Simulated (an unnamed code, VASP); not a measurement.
**Two plane-wave programs on In**

```xyz
2
Lattice="-2.9175 2.9175 1.5915 2.9175 -2.9175 1.5915 2.9175 2.9175 -1.5915" Properties=species:S:1:pos:R:3 pbc="T T T"
In    0.0000    0.0000    0.0000
In    0.0000    2.9175    0.7958
```

Alike in both runs: task relaxation of cell and atoms; functional PBEsol; k mesh 20 × 20 × 20; occupations gaussian, width 0.1 eV; no spin polarisation.

```csv
,VASP,unnamed code
version,VASP 6.6.1,unnamed code
potentials or method,"VASP PAW PBE potentials, release 64 (In_d)","scalar-relativistic, plane waves, PAW"
plane-wave cutoff (eV),500,420
valence electrons in the cell,26,26
```

```tsv
	VASP	unnamed code	unnamed code less VASP
gap on the k mesh at the Fermi level, each at its own relaxed structure (eV)	none	none	-
relaxed volume (Å³/atom)	26.61	26.62	+0.010
relaxed length of the cell vector where the two differ most in proportion (Å)	4.428	4.429	+0.0005
```

VASP's potentials were made for PBE, not for PBEsol. A gap of «none» marks a metal or a gap that the smearing closes.
